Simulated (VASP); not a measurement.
Write the native input for VASP 6.6.1 that does the following.

| Property | Result |
| --- | --- |
| Task | single point |
| Functional | PBE |
| Potentials or basis | VASP PAW PBE potentials, release 64 (Al, Cl) |
| Cutoff | 400 eV |
| k mesh | 1 × 1 × 1 |
| Occupations | gaussian, width 0.005 eV |
| Spin | collinear spin |
| Starting moments | [1.0, 0.0, 0.0] μB |
| Dipole correction | no |
| Further INCAR settings | ALGO = Normal; EDIFF = 1e-06; NBANDS = 20; ISYM = 0; NELMDL = -8 |

The structure of AlCl2 lies in POSCAR:

```
AlCl2
1.0
   15.0000000000      0.0000000000      0.0000000000
    0.0000000000     15.5000000000      0.0000000000
    0.0000000000      0.0000000000     16.0000000000
Al Cl
1 2
Direct
    0.4995067494      0.4994008331      0.4556380118
    0.6221515505      0.5013776119      0.5209745979
    0.3783417001      0.4992215550      0.5233873903
```

One way to write it, as run:

INCAR

```
SYSTEM = AlCl2
  PREC = Accurate
  ENCUT = 400
  EDIFF = 1E-6
  ISMEAR = 0
  SIGMA = 0.005
  LREAL = .False.
  LASPH = .True.
  NELM = 200
  ALGO = Normal
  ISIF = 2
  LWAVE = .False.
  LCHARG = .True.
  ISPIN = 2
  MAGMOM = 1 0 0
  LORBIT = 11
  GGA = PE
  LELF = .True.
  LVHAR = .True.
  ISYM = 0
  NBANDS = 20
  GGA_COMPAT = .False.
  NELMDL = -8
```

KPOINTS

```
Automatic mesh
0
Gamma
  1 1 1
  0 0 0
```

Potentials or basis: VASP PAW PBE potentials, release 64 (Al, Cl).

Launch:

```sh
$ cat potpaw_PBE.64/Al/POTCAR potpaw_PBE.64/Cl/POTCAR > POTCAR
$ mpirun -np 1 vasp_gam > vasp.out
```

Results of the run:

```yaml
Largest_force: 0.028 eV/Å
Gap_between_the_frontier_levels: 1.51 eV
Net_moment: 1.00 μB per cell
Site_moments: Al +0.20; Cl +0.08 μB
Valence_electrons_inside_the_program's_atomic_spheres: Al 0.74; Cl 5.13
```

Run time: 13 min on 1 thread of Intel Xeon 8481C, on a shared host, peak memory 2.5 GiB.
